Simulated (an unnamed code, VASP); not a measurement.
MgCd2Se3: VASP beside the unnamed code

File INCAR:

```
SYSTEM = MgCd2Se3
  PREC = Accurate
  ENCUT = 520
  EDIFF = 1E-7
  ISMEAR = 0
  SIGMA = 0.1
  LREAL = .FALSE.
  LASPH = .TRUE.
  NELM = 100
  ALGO = Normal
  ISIF = 2
  LWAVE = .FALSE.
  LCHARG = .FALSE.
  GGA = PE
  NBANDS = 31
```

File KPOINTS:

```
Automatic mesh
0
G
  6 6 2
  0 0 0
```

Contents of POSCAR:

```
MgCd2Se3
1.0
    4.3383527000      0.0000000000      0.0000000000
   -2.1691763000      3.7571236000      0.0000000000
    0.0000000000      0.0000000000     10.5960214000
Mg Cd Se
1 2 3
Direct
    0.0000000000      0.0000000000      0.3310080000
    0.3333333000      0.6666667000      0.0044770000
    0.6666667000      0.3333333000      0.6639380000
    0.6666667000      0.3333333000      0.9166190000
    0.0000000000      0.0000000000      0.5762020000
    0.3333333000      0.6666667000      0.2577560000
```

Input for the unnamed code:

```yaml
crystal:
  lattice:
    - [4.3383527, 0.0, 0.0]
    - [-2.1691763, 3.7571236, 0.0]
    - [0.0, 0.0, 10.5960214]
  atoms:
    - { symbol: Mg, position: [0.0, 0.0, 0.331008] }
    - { symbol: Cd, position: [0.3333333, 0.6666667, 0.004477] }
    - { symbol: Cd, position: [0.6666667, 0.3333333, 0.663938] }
    - { symbol: Se, position: [0.6666667, 0.3333333, 0.916619] }
    - { symbol: Se, position: [0.0, 0.0, 0.576202] }
    - { symbol: Se, position: [0.3333333, 0.6666667, 0.257756] }
basis:
  ecutwfc: 420
kpoints:
  mp_grid: { grid: [6, 6, 2] }
hamiltonian:
  xc: pbe
scf:
  occupations: { method: gaussian, width: 0.1 }
  lower_state_search: "off"
output:
  forces: true
  stress: true
  eigenvalues: true
```

Alike in both runs: task single point; functional PBE; k mesh 6 × 6 × 2; occupations gaussian, width 0.1 eV; no spin polarisation.

|  | VASP | unnamed code |
| --- | --- | --- |
| version | VASP 6.6.1 | unnamed code |
| potentials or method | VASP PAW PBE potentials, release 64 (Mg, Cd, Se) | scalar-relativistic, plane waves, PAW |
| plane-wave cutoff (eV) | 520 | 420 |
| valence electrons in the cell | 44 | 98 |

The unnamed code gave:

```
gap on the k mesh at the Fermi level (eV) : 0.96
least direct gap on the mesh (eV)         : 0.96
pressure (GPa)                            : 0.0
rms of the force components (eV/Å)        : 0.001
```

Question: What did VASP give for the same quantities?

Answer: gap on the k mesh at the Fermi level (eV): 0.96; least direct gap on the mesh (eV): 0.96; pressure (GPa): 0.2; rms of the force components (eV/Å): 0.010.

Atom by atom the forces differ by 0.010 eV/Å (rms over components). VASP's potentials hold 44 valence electrons a cell and the unnamed code's 98, so a difference there can come from the potentials and not from the codes.

Time and hardware:

|  | VASP | unnamed code |
| --- | --- | --- |
| wall time | not given | 2.9 s |
| run on | 1 core | 4 threads |
| processor | AMD EPYC 9R45 (Zen 5) | Arm Neoverse V2 |
| launch command | `mpirun -np 1 vasp_std > vasp.out` | `dft run input.yaml --threads 4 --pin off --max-ram 8192MiB --backend cpu --events-out ev --progress --plain --runs-dir out` |

Each run was timed once on a host shared with other jobs, which can slow it. A time includes anything else that the run computed. The unnamed code was a development build.
